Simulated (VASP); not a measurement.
Here is a VASP 6.6.1 calculation.

Contents of INCAR:

```
ALGO = Normal
EDIFF = 1E-7
ENCUT = 520
GGA = PS
ISIF = 2
ISMEAR = 0
IVDW = 12
LASPH = T
LCHARG = F
LREAL = F
LWAVE = F
NBANDS = 19
NELM = 100
PREC = Accurate
SIGMA = 0.05
```

The input KPOINTS:

```
k-points
0
Gamma
  9 9 9
```

The input POSCAR:

```
NaHF2
1.0
    1.7138837399      0.9895112386      4.8981333333
   -1.7138837399      0.9895112386      4.8981333333
    0.0000000000     -1.9790224772      4.8981333333
Na H F
1 1 2
Direct
    0.0000000000      0.0000000000      0.0000000000
    0.5000000000      0.5000000000      0.5000000000
    0.4168825606      0.4168825606      0.4168825606
    0.5831174394      0.5831174394      0.5831174394
```

Potentials or basis: VASP PAW PBE potentials, release 64 (Na_pv, H, F).

Command:

```bash
$ cat potpaw_PBE.64/Na_pv/POTCAR potpaw_PBE.64/H/POTCAR potpaw_PBE.64/F/POTCAR > POTCAR
$ mpirun -np 1 vasp_std > vasp.out
```

**Question.** Estimate the largest force.

**Answer.** 1.429 eV/Å.

**Question.** Estimate the band gap on the k mesh.

**Answer.** 6.60 eV (least direct gap 6.77 eV).

**Question.** Predict the dispersion energy per atom.

**Answer.** -0.067 eV.

**Question.** Predict the pressure.

**Answer.** -5.9 GPa.

Stress tensor (GPa, compression positive):
```
 -1.14   0.00   0.00
  0.00  -1.14   0.00
  0.00   0.00 -15.43
```

Caveat: the stress differs along the axes, from -15 to -1 GPa; the PAW data sets were made with another functional, which shifts forces and pressure a little. PBEsol gaps usually lie below the measured ones, often by a third to a half.

Cost: the PBEsol+D3(BJ) single point behind this (4 atoms in its input) took 2.2 min (wall time) on one MPI rank of AMD EPYC 7R43 (Zen 3). The host was shared with other jobs, which can slow a run.
